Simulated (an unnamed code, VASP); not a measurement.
**One calculation of Fe, two programs**

POSCAR

```
Fe
1.0
    2.4498865027      0.0000000000      0.0000000000
   -1.2249432514      2.1216639477      0.0000000000
    0.0000000000      0.0000000000      8.2295159503
Fe
4
Direct
    1.0000000000      1.0000000000      0.0000000000
    0.0000000000      0.0000000000      0.5000000000
    0.3333333333      0.6666666667      0.2500000000
    0.6666666667      0.3333333333      0.7500000000
```

File INCAR.step1:

```
SYSTEM = Fe
  PREC = Accurate
  ENCUT = 520
  ISMEAR = -1
  SIGMA = 0.05
  LREAL = .False.
  LASPH = .True.
  NELM = 150
  ISPIN = 2
  MAGMOM = 2.92 2.92 2.925 2.925
  LMAXMIX = 4
  NBANDS = 28
  GGA = PE
  ALGO = Normal
  EDIFF = 1E-4
  LWAVE = .True.
  LCHARG = .False.
```

The input INCAR.step2:

```
SYSTEM = Fe
  PREC = Accurate
  ENCUT = 520
  EDIFF = 1E-6
  ISMEAR = -1
  SIGMA = 0.05
  LREAL = .False.
  LASPH = .True.
  NELM = 150
  ALGO = Normal
  ISIF = 2
  LWAVE = .False.
  LCHARG = .False.
  ISPIN = 2
  MAGMOM = 2.92 2.92 2.925 2.925
  LORBIT = 11
  LMAXMIX = 4
  METAGGA = R2SCAN
  LMIXTAU = .True.
  NBANDS = 28
  ISTART = 1
```

The input KPOINTS:

```
Automatic mesh
0
Gamma
  16 16 4
  0 0 0
```

Input for the unnamed code:

```yaml
crystal:
  lattice:
    - [2.4498865027, 0.0, 0.0]
    - [-1.2249432514, 2.1216639477, 0.0]
    - [0.0, 0.0, 8.2295159503]
  atoms:
    - { symbol: Fe, position: [1.0, 1.0, 0.0], spin: 2.92 }
    - { symbol: Fe, position: [0.0, 0.0, 0.5], spin: 2.92 }
    - { symbol: Fe, position: [0.3333333333, 0.6666666667, 0.25], spin: 2.925 }
    - { symbol: Fe, position: [0.6666666667, 0.3333333333, 0.75], spin: 2.925 }
hamiltonian:
  xc: r2scan
  pseudopotentials:
    kind: paw
    paw:
      Fe: "pseudopotentials/Fe.paw"
basis:
  ecutwfc: 500
  fft_grid_basis: typed
kpoints:
  mp_grid: { grid: [16, 16, 4], shift: [0, 0, 0] }
magnetization:
  spin_polarized: true
scf:
  occupations: { method: fermi_dirac, width: 0.05 }
  lower_state_search: "off"
output:
  stress: true
  write_density: true
  write_potential: true
  elf: true
  volumetric_format: npy
```

Alike in both runs: task single point; functional r2SCAN; k mesh 16 × 16 × 4; occupations fermi-dirac, width 0.05 eV; collinear spin.

|  | VASP | unnamed code |
| --- | --- | --- |
| version | VASP 6.6.1 | unnamed code |
| potentials or method | VASP PAW PBE potentials, release 64 (Fe) | plane waves (500 eV) with PAW, scalar-relativistic |
| plane-wave cutoff (eV) | 520 | 500 |
| valence electrons in the cell | 32 | 64 |

VASP gave:

* pressure (GPa): 3.5
* traceless stress, the component that is largest in VASP (GPa): -1.60
* net moment per atom (μB): 1.13
* size of the moment on the site where the two differ most (μB): 0.22

Estimate the unnamed code's values.

pressure (GPa): 27.5; traceless stress, the component that is largest in VASP (GPa): 1.82; net moment per atom (μB): 2.64; size of the moment on the site where the two differ most (μB): 2.73.

The net moments are unlike, so the other rows may belong to different states. VASP's potentials were made for PBE, not for r2SCAN. Site moments also hang on the region over which each program counts them. VASP's potentials hold 32 valence electrons a cell and the unnamed code's 64, so a difference there can come from the potentials and not from the codes. The unnamed code's warnings: stability check not made.

How long it took:

|  | unnamed code | VASP |
| --- | --- | --- |
| wall time | 102 s | not given |
| run on | 1 thread | 1 core |
| processor | Intel Xeon Platinum 8259CL (Skylake/Cascade Lake) | Intel Xeon Platinum 8259CL (Skylake/Cascade Lake) |
| launch command | `dft run input.yaml --threads 1 --pin off --max-ram 3584MiB --backend cpu --events-out ev --progress --plain --runs-dir out` | `mpirun -np 1 vasp_std > vasp.out` |

Each time is that of a single run on a shared host, so it is rough. A time includes anything else that the run computed. The unnamed code was a development build.
